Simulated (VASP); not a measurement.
# Cr3Co (Pm-3m) in VASP: a series of runs

Runs on Cr3Co. Level: PBE. Tasks: single point, relaxation of cell and atoms.

All numbers are computed with VASP 6.6.1; they aren't measurements. Logs are shortened: lines on timing, memory, paths and dates and some standing lists are left out, and cuts for length are marked.

### 1 The cell of the first run

Symmetry: Pm-3m, No. 221, cubic system. Conventional cell: a = 3.565 Å, b = 3.565 Å, c = 3.565 Å, α = 90.00°, β = 90.00°, γ = 90.00°. Within 3.3 Å of Cr (site symmetry 4/mmm) lie 8 Cr at 2.52 Å and 4 Co at 2.52 Å. Co (site symmetry m-3m) has 12 Cr at 2.52 Å within 3.3 Å.

### 2 Single point, PBE

Contents of INCAR:

```
  ALGO = Normal
  EDIFF = 1E-6
  ENCUT = 520
  GGA = PE
  ISIF = 2
  ISMEAR = 0
  LASPH = T
  LCHARG = F
  LREAL = F
  LWAVE = F
  NBANDS = 30
  NELM = 100
  PREC = Accurate
  SIGMA = 0.1
```

Contents of KPOINTS:

```
k-points
0
Gamma
  12 12 12
```

Contents of POSCAR:

```
Cr3Co
1.0
    3.5654892124      0.0000000000      0.0000000000
    0.0000000000      3.5654892124      0.0000000000
    0.0000000000      0.0000000000      3.5654892124
Cr Co
3 1
Direct
    0.0000000000      0.5000000000      0.5000000000
    0.5000000000      0.0000000000      0.5000000000
    0.5000000000      0.5000000000      0.0000000000
    0.0000000000      0.0000000000      0.0000000000
```

Potentials or basis: VASP PAW PBE potentials, release 64 (Cr_pv, Co).

Run with:

```bash
cat potpaw_PBE.64/Cr_pv/POTCAR potpaw_PBE.64/Co/POTCAR > POTCAR
mpirun -np 1 vasp_std > vasp.out
```

OUTCAR:

```text
EDIFF = 1E-6
   ENCUT = 520
   GGA = PE
   ISIF = 2
   ISMEAR = 0
   LASPH = T
   LREAL = F
   NELM = 100
   PREC = Accurate

 ion  position               nearest neighbor table
   1  0.000  0.500  0.500-   2 2.52   3 2.52   4 2.52   3 2.52   4 2.52   2 2.52   4 2.52   4 2.52
                             2 2.52   3 2.52   3 2.52   2 2.52
   2  0.500  0.000  0.500-   1 2.52   3 2.52   4 2.52   3 2.52   4 2.52   1 2.52   3 2.52   3 2.52
                             1 2.52   4 2.52   4 2.52   1 2.52
   3  0.500  0.500  0.000-   1 2.52   2 2.52   4 2.52   1 2.52   2 2.52   2 2.52   4 2.52   2 2.52
                             1 2.52   4 2.52   1 2.52   4 2.52
   4  0.000  0.000  0.000-   1 2.52   2 2.52   3 2.52   1 2.52   2 2.52   1 2.52   3 2.52   1 2.52
                             2 2.52   3 2.52   2 2.52   3 2.52

  LATTYP: Found a simple cubic cell.
 ALAT       =     3.5654892124

  Lattice vectors:

 A1 = (   3.5654892124,   0.0000000000,   0.0000000000)
 A2 = (   0.0000000000,   3.5654892124,   0.0000000000)
 A3 = (   0.0000000000,   0.0000000000,   3.5654892124)

Analysis of symmetry for initial positions (statically):
=====================================================================
 Subroutine PRICEL returns:
 Original cell was already a primitive cell.

 Routine SETGRP: Setting up the symmetry group for a
 simple cubic supercell.

 Subroutine GETGRP returns: Found 48 space group operations
 (whereof 48 operations were pure point group operations)
 out of a pool of 48 trial point group operations.

The static configuration has the point symmetry O_h .

Analysis of symmetry for dynamics (positions and initial velocities):
=====================================================================
 Subroutine PRICEL returns:
 Original cell was already a primitive cell.

 Routine SETGRP: Setting up the symmetry group for a
 simple cubic supercell.

 Subroutine GETGRP returns: Found 48 space group operations
 (whereof 48 operations were pure point group operations)
 out of a pool of 48 trial point group operations.

The dynamic configuration has the point symmetry O_h .

 Subroutine INISYM returns: Found 48 space group operations
 (whereof 48 operations are pure point group operations),
 and found     1 'primitive' translations
[... 94 lines left out ...]
   LNONCOLLINEAR =      F non collinear calculations
   LSORBIT =      F    spin-orbit coupling
   LASPH  =      T    aspherical Exc in radial PAW
   ENCUT  =  520.0 eV  38.22 Ry    6.18 a.u.   6.63  6.63  6.63*2*pi/ulx,y,z
   NELM   =    100;   NELMIN=  2; NELMDL= -5     # of ELM steps
   EDIFF  = 0.1E-05   stopping-criterion for ELM
   LREAL  =      F    real-space projection
   EDIFFG = 0.1E-04   stopping-criterion for IOM
   NSW    =      0    number of steps for IOM
   IBRION =     -1    ionic relax: 0-MD 1-quasi-New 2-CG
   NFREE  =      0    steps in history (QN), initial steepest desc. (CG)
   ISIF   =      2    stress and relaxation
   ISYM   =      2    0-nonsym 1-usesym 2-fastsym
   POTIM  = 0.5000    time-step for ionic-motion
   TEBEG  =    0.0;   TEEND  =   0.0 temperature during run
   PSTRESS=    0.0 pullay stress
   NELECT =      45.0000    total number of electrons
   NUPDOWN=      -1.0000    fix difference up-down
   EMIN   =  10.00;   EMAX   =-10.00  energy-range for DOS
   EFERMI =   0.00;   METHOD = LEGACY
   ISMEAR =     0;   SIGMA  =   0.10  broadening in eV -4-tet -1-fermi 0-gaus
   EFERMI_NEDOS =   21; number of points for ismear=-14 and -15
   IALGO  =     38    algorithm
   IMIX   =      4    mixing-type and parameters
     AMIX     =   0.40;   BMIX     =  1.00
     AMIX_MAG =   1.60;   BMIX_MAG =  1.00
  volume/ion in A,a.u.               =      11.33        76.47
  Fermi-wavevector in a.u.,A,eV,Ry     =   1.633152  3.086209 36.289250  2.667185
  Thomas-Fermi vector in A             =   2.725004
   LORBIT       =      0    0 simple, 1 ext, 2 COOP (PROOUT), +10 PAW based schemes
   GGA     = PE    functional components
   LHFCALC =     F    Hartree Fock is set to
   AEXX    =    0.0000 exact exchange contribution
   IVDW    =     0    specifies the selected vdW correction
   LEPSILON=     F    determine dielectric tensor
   LRPA    =     F    only Hartree local field effects (RPA)
 non-spin polarized calculation
 Gauss-broadening in eV      SIGMA  =   0.10
  energy-cutoff  :      520.00
  volume of cell :       45.33
 maximum number of plane-waves:      1240
 NGX is ok and might be reduce to    28
   NGX = 13   NGY = 13   NGZ = 13

 number of electron      44.9999995 magnetization

 Free energy of the ion-electron system (eV)
  ---------------------------------------------------
  ext. energy  EPLUGINS =         0.00000000
  ---------------------------------------------------
  free energy    TOTEN  =       -34.87210352 eV

  energy without entropy =      -34.84392878  energy(sigma->0) =      -34.85801615

 E-fermi :  10.6027     XC(G=0): -13.6296

 val. band max:       10.6026587895   @ k =   0.2500   0.2500   0.0833
 cond. band min:      10.6092728163   @ k =   0.2500   0.2500   0.2500
 fundamental gap:      0.0066140269
 Fermi energy:        10.6026760123

 k-point     1 :       0.0000    0.0000    0.0000
  band No.  band energies     occupation
      1     -32.5372      2.00000
      2     -32.5372      2.00000
      3     -32.5372      2.00000
      4     -32.1586      2.00000
      5     -32.1586      2.00000
      6     -32.1586      2.00000
[... 781 lines left out ...]
     29      12.3878      0.00000
     30      12.8157      0.00000

 [... further k-points ...]

------------------------ aborting loop because EDIFF is reached ----------------------------------------

  FORCE on cell =-STRESS in cart. coord.  units (eV):
  Direction    XX          YY          ZZ          XY          YZ          ZX
  --------------------------------------------------------------------------------------
  -------------------------------------------------------------------------------------
  Total       -0.1725348     -0.1725348     -0.1725348     -0.0000000     -0.0000000      0.0000000
  in kB       -6.0985971     -6.0985971     -6.0985971     -0.0000000     -0.0000000      0.0000000
  external PRESSURE =      -6.0985971 kB  Pullay stress =       0.0000000 kB

 VOLUME and BASIS-vectors are now :
 -----------------------------------------------------------------------------
  energy-cutoff  :      520.00
  volume of cell :       45.33
      direct lattice vectors                 reciprocal lattice vectors
     3.565489212  0.000000000  0.000000000     0.280466421  0.000000000  0.000000000
     0.000000000  3.565489212  0.000000000     0.000000000  0.280466421  0.000000000
     0.000000000  0.000000000  3.565489212     0.000000000  0.000000000  0.280466421

 POSITION                                       TOTAL-FORCE (eV/Angst)
 -----------------------------------------------------------------------------------
      0.00000      1.78274      1.78274         0.000000      0.000000      0.000000
      1.78274      0.00000      1.78274         0.000000      0.000000      0.000000
      1.78274      1.78274      0.00000         0.000000      0.000000      0.000000
      0.00000      0.00000      0.00000         0.000000      0.000000      0.000000
 -----------------------------------------------------------------------------------
    total drift:                                0.000000      0.000000      0.000000

  FREE ENERGIE OF THE ION-ELECTRON SYSTEM (eV)
  ---------------------------------------------------
  free  energy   TOTEN  =       -34.8721035233 eV

  energy  without entropy=      -34.8439287834  energy(sigma->0) =      -34.85801615
```

Run time: 97 s. Hardware: 1 thread of Intel Xeon Platinum 8488C (Sapphire Rapids), shared host; peak memory 0.22 GiB.

What came out:

```yaml
Free_energy: -34.8721 eV
Pressure: -0.6 GPa
Band_gap_on_the_k_mesh: zero (an odd number of electrons rules out a gap without spin polarisation)
```

Caveat: the run has no spin polarisation. Spin polarisation is off, so any magnetic state and its effect on volume and gap are missing.

### 3 Relaxation of cell and atoms, PBE

Contents of INCAR:

```
SYSTEM = Cr3Co
ALGO = Normal
EDIFF = 1E-7
EDIFFG = -0.01
ENCUT = 600
GGA = PE
IBRION = 2
ISIF = 3
ISMEAR = 0
LASPH = .True.
LCHARG = .False.
LREAL = .False.
LWAVE = .False.
NELM = 100
NSW = 100
PREC = Accurate
SIGMA = 0.1
```

Contents of KPOINTS:

```
k-points
0
Gamma
  12 12 12
  0 0 0
```

Contents of POSCAR:

```
Cr3Co
1.0
    3.5649956808      0.0000000000      0.0000000000
    0.0000000000      3.5649956808      0.0000000000
    0.0000000000      0.0000000000      3.5649956808
Cr Co
3 1
Direct
    0.0000000000      0.5000000000      0.5000000000
    0.5000000000      0.0000000000      0.5000000000
    0.5000000000      0.5000000000      0.0000000000
    0.0000000000      0.0000000000      0.0000000000
```

Potentials or basis: VASP PAW PBE potentials, release 64 (Cr_pv, Co).

Run with:

```bash
cat potpaw_PBE.64/Cr_pv/POTCAR potpaw_PBE.64/Co/POTCAR > POTCAR
mpirun -np 1 vasp_std > vasp.out
```

OUTCAR:

```text
SYSTEM = Cr3Co
   EDIFF = 1E-7
   EDIFFG = -0.01
   ENCUT = 600
   GGA = PE
   IBRION = 2
   ISIF = 3
   ISMEAR = 0
   LASPH = .True.
   LREAL = .False.
   NELM = 100
   NSW = 100
   PREC = Accurate

 ion  position               nearest neighbor table
   1  0.000  0.500  0.500-   2 2.52   3 2.52   4 2.52   3 2.52   4 2.52   2 2.52   4 2.52   4 2.52
                             2 2.52   3 2.52   3 2.52   2 2.52
   2  0.500  0.000  0.500-   1 2.52   3 2.52   4 2.52   3 2.52   4 2.52   1 2.52   3 2.52   3 2.52
                             1 2.52   4 2.52   4 2.52   1 2.52
   3  0.500  0.500  0.000-   1 2.52   2 2.52   4 2.52   1 2.52   2 2.52   2 2.52   4 2.52   2 2.52
                             1 2.52   4 2.52   1 2.52   4 2.52
   4  0.000  0.000  0.000-   1 2.52   2 2.52   3 2.52   1 2.52   2 2.52   1 2.52   3 2.52   1 2.52
                             2 2.52   3 2.52   2 2.52   3 2.52

  LATTYP: Found a simple cubic cell.
 ALAT       =     3.5649956808

  Lattice vectors:

 A1 = (   3.5649956808,   0.0000000000,   0.0000000000)
 A2 = (   0.0000000000,   3.5649956808,   0.0000000000)
 A3 = (   0.0000000000,   0.0000000000,   3.5649956808)

Analysis of symmetry for initial positions (statically):
=====================================================================
 Subroutine PRICEL returns:
 Original cell was already a primitive cell.

 Routine SETGRP: Setting up the symmetry group for a
 simple cubic supercell.

 Subroutine GETGRP returns: Found 48 space group operations
 (whereof 48 operations were pure point group operations)
 out of a pool of 48 trial point group operations.

The static configuration has the point symmetry O_h .

Analysis of symmetry for dynamics (positions and initial velocities):
=====================================================================
 Subroutine PRICEL returns:
 Original cell was already a primitive cell.

 Routine SETGRP: Setting up the symmetry group for a
 simple cubic supercell.

 Subroutine GETGRP returns: Found 48 space group operations
 (whereof 48 operations were pure point group operations)
 out of a pool of 48 trial point group operations.

The dynamic configuration has the point symmetry O_h .

 Subroutine INISYM returns: Found 48 space group operations
 (whereof 48 operations are pure point group operations),
 and found     1 'primitive' translations

----------------------------------------------------------------------------------------

                                     Primitive cell

  volume of cell :      45.3082

  direct lattice vectors                    reciprocal lattice vectors
     3.564995681  0.000000000  0.000000000     0.280505249  0.000000000  0.000000000
     0.000000000  3.564995681  0.000000000     0.000000000  0.280505249  0.000000000
     0.000000000  0.000000000  3.564995681     0.000000000  0.000000000  0.280505249

  length of vectors
     3.564995681  3.564995681  3.564995681     0.280505249  0.280505249  0.280505249

  position of ions in fractional coordinates (direct lattice)
     0.000000000  0.500000000  0.500000000
     0.500000000  0.000000000  0.500000000
     0.500000000  0.500000000  0.000000000
     0.000000000  0.000000000  0.000000000

  ion indices of the primitive-cell ions
   primitive index   ion index
[... 57 lines left out ...]
 [... further k-points ...]
   k-points           NKPTS =     84   k-points in BZ     NKDIM =     84   number of bands    NBANDS=     27
   number of dos      NEDOS =    301   number of ions     NIONS =      4
   total plane-waves  NPLWV =  21952
   dimension x,y,z NGX =    28 NGY =   28 NGZ =   28
   dimension x,y,z NGXF=    56 NGYF=   56 NGZF=   56
   ions per type =               3   1
   NGX,Y,Z   is equivalent  to a cutoff of  13.06, 13.06, 13.06 a.u.
   NGXF,Y,Z  is equivalent  to a cutoff of  26.11, 26.11, 26.11 a.u.
 SYSTEM =  Cr3Co
   PREC   = accura    normal or accurate (medium, high low for compatibility)
   ISTART =      0    job   : 0-new  1-cont  2-samecut
   ICHARG =      2    charge: 1-file 2-atom 10-const
   ISPIN  =      1    spin polarized calculation?
   LNONCOLLINEAR =      F non collinear calculations
   LSORBIT =      F    spin-orbit coupling
   LASPH  =      T    aspherical Exc in radial PAW
   ENCUT  =  600.0 eV  44.10 Ry    6.64 a.u.   7.12  7.12  7.12*2*pi/ulx,y,z
   NELM   =    100;   NELMIN=  2; NELMDL= -5     # of ELM steps
   EDIFF  = 0.1E-06   stopping-criterion for ELM
   LREAL  =      F    real-space projection
   EDIFFG = -.1E-01   stopping-criterion for IOM
   NSW    =    100    number of steps for IOM
   IBRION =      2    ionic relax: 0-MD 1-quasi-New 2-CG
   NFREE  =      1    steps in history (QN), initial steepest desc. (CG)
   ISIF   =      3    stress and relaxation
   ISYM   =      2    0-nonsym 1-usesym 2-fastsym
   POTIM  = 0.5000    time-step for ionic-motion
   TEBEG  =    0.0;   TEEND  =   0.0 temperature during run
   PSTRESS=    0.0 pullay stress
   NELECT =      45.0000    total number of electrons
   NUPDOWN=      -1.0000    fix difference up-down
   EMIN   =  10.00;   EMAX   =-10.00  energy-range for DOS
   EFERMI =   0.00;   METHOD = LEGACY
   ISMEAR =     0;   SIGMA  =   0.10  broadening in eV -4-tet -1-fermi 0-gaus
   EFERMI_NEDOS =   21; number of points for ismear=-14 and -15
   IALGO  =     38    algorithm
   IMIX   =      4    mixing-type and parameters
     AMIX     =   0.40;   BMIX     =  1.00
     AMIX_MAG =   1.60;   BMIX_MAG =  1.00
  volume/ion in A,a.u.               =      11.33        76.44
  Fermi-wavevector in a.u.,A,eV,Ry     =   1.633378  3.086637 36.299299  2.667923
  Thomas-Fermi vector in A             =   2.725193
   LORBIT       =      0    0 simple, 1 ext, 2 COOP (PROOUT), +10 PAW based schemes
   GGA     = PE    functional components
   LHFCALC =     F    Hartree Fock is set to
   AEXX    =    0.0000 exact exchange contribution
   IVDW    =     0    specifies the selected vdW correction
   LEPSILON=     F    determine dielectric tensor
   LRPA    =     F    only Hartree local field effects (RPA)
 conjugate gradient relaxation of ions
 non-spin polarized calculation
 Gauss-broadening in eV      SIGMA  =   0.10
  energy-cutoff  :      600.00
  volume of cell :       45.31
 maximum number of plane-waves:      1532
   NGX = 15   NGY = 15   NGZ = 15

--------------------------------------- Ionic step        1  -------------------------------------------

 number of electron      44.9999994 magnetization

 Free energy of the ion-electron system (eV)
  ---------------------------------------------------
  ext. energy  EPLUGINS =         0.00000000
  ---------------------------------------------------
  free energy    TOTEN  =       -34.87130556 eV

  energy without entropy =      -34.84314315  energy(sigma->0) =      -34.85722435

------------------------ aborting loop because EDIFF is reached ----------------------------------------

  FORCE on cell =-STRESS in cart. coord.  units (eV):
  Direction    XX          YY          ZZ          XY          YZ          ZX
  --------------------------------------------------------------------------------------
  -------------------------------------------------------------------------------------
  Total       -0.1221816     -0.1221816     -0.1221816      0.0000000      0.0000000     -0.0000000
  in kB       -4.3205539     -4.3205539     -4.3205539      0.0000000      0.0000000     -0.0000000
  external PRESSURE =      -4.3205539 kB  Pullay stress =       0.0000000 kB
[... 63 lines left out ...]
--------------------------------------- Ionic step        3  -------------------------------------------

 number of electron      44.9999993 magnetization

 Free energy of the ion-electron system (eV)
  ---------------------------------------------------
  ext. energy  EPLUGINS =         0.00000000
  ---------------------------------------------------
  free energy    TOTEN  =       -34.87142523 eV

  energy without entropy =      -34.84332487  energy(sigma->0) =      -34.85737505

 E-fermi :  10.6347     XC(G=0): -13.6428

 val. band max:       10.6346021636   @ k =   0.2500   0.2500   0.0833
 cond. band min:      10.6412266626   @ k =   0.2500   0.2500   0.2500
 fundamental gap:      0.0066244989
 Fermi energy:        10.6347390016

 k-point     1 :       0.0000    0.0000    0.0000
  band No.  band energies     occupation
      1     -32.5065      2.00000
      2     -32.5065      2.00000
      3     -32.5065      2.00000
      4     -32.1248      2.00000
      5     -32.1248      2.00000
      6     -32.1248      2.00000
[... 709 lines left out ...]
     26      11.4470      0.00000
     27      11.5447      0.00000

 [... further k-points ...]

------------------------ aborting loop because EDIFF is reached ----------------------------------------

  FORCE on cell =-STRESS in cart. coord.  units (eV):
  Direction    XX          YY          ZZ          XY          YZ          ZX
  --------------------------------------------------------------------------------------
  -------------------------------------------------------------------------------------
  Total        0.0030302      0.0030302      0.0030302      0.0000000      0.0000000     -0.0000000
  in kB        0.1073518      0.1073518      0.1073518      0.0000000      0.0000000     -0.0000000
  external PRESSURE =       0.1073518 kB  Pullay stress =       0.0000000 kB
[... 19 lines left out ...]
  FREE ENERGIE OF THE ION-ELECTRON SYSTEM (eV)
  ---------------------------------------------------
  free  energy   TOTEN  =       -34.8714252309 eV

  energy  without entropy=      -34.8433248721  energy(sigma->0) =      -34.85737505

 reached required accuracy - stopping structural energy minimisation
```

CONTCAR:

```text
Cr3Co
   1.00000000000000
     3.5627761615146558   -0.0000000000000000   -0.0000000000000000
     0.0000000000000000    3.5627761615146558   -0.0000000000000000
     0.0000000000000000    0.0000000000000000    3.5627761615146558
  Cr              Co
     3     1
Direct
     0.0000000000000000    0.5000000000000000    0.5000000000000000
     0.5000000000000000    0.0000000000000000    0.5000000000000000
     0.5000000000000000    0.5000000000000000    0.0000000000000000
     0.0000000000000000    0.0000000000000000    0.0000000000000000

  0.00000000E+00  0.00000000E+00  0.00000000E+00
  0.00000000E+00  0.00000000E+00  0.00000000E+00
  0.00000000E+00  0.00000000E+00  0.00000000E+00
  0.00000000E+00  0.00000000E+00  0.00000000E+00
```

Run time: 3.7 min. Hardware: 1 thread of Intel Xeon Platinum 8488C (Sapphire Rapids), shared host; peak memory 0.24 GiB.

Results:

```yaml
Free_energy: -34.8714 eV
Relaxed_volume: 11.31 Å³/atom
Relaxed_cell: a = 3.563 Å, b = 3.563 Å, c = 3.563 Å, α = 90.00°, β = 90.00°, γ = 90.00°
Space_group_after_relaxing_to_0.1_Å: Pm-3m (No. 221)
Energy_gained_by_relaxing: 0.0 meV/atom
Ionic_steps: 3
Pressure_after_relaxing: 0.0 GPa
Band_gap_on_the_k_mesh: zero (an odd number of electrons rules out a gap without spin polarisation)
```

Step by step:
```csv
step,energy change (eV),largest force (eV/Å),pressure (GPa),volume (Å³)
1,0.0000,0.0000,-0.43,45.31
2,0.0001,0.0000,0.65,45.11
3,-0.0001,0.0000,0.01,45.22
```

Final structure:
```xyz
4
Lattice="3.5628 0.0000 0.0000 0.0000 3.5628 0.0000 0.0000 0.0000 3.5628" Properties=species:S:1:pos:R:3 pbc="T T T"
Cr    0.0000    1.7814    1.7814
Cr    1.7814    0.0000    1.7814
Cr    1.7814    1.7814    0.0000
Co    0.0000    0.0000    0.0000
```

Caveat: the run has no spin polarisation. Spin polarisation is off, so any magnetic state and its effect on volume and gap are missing.
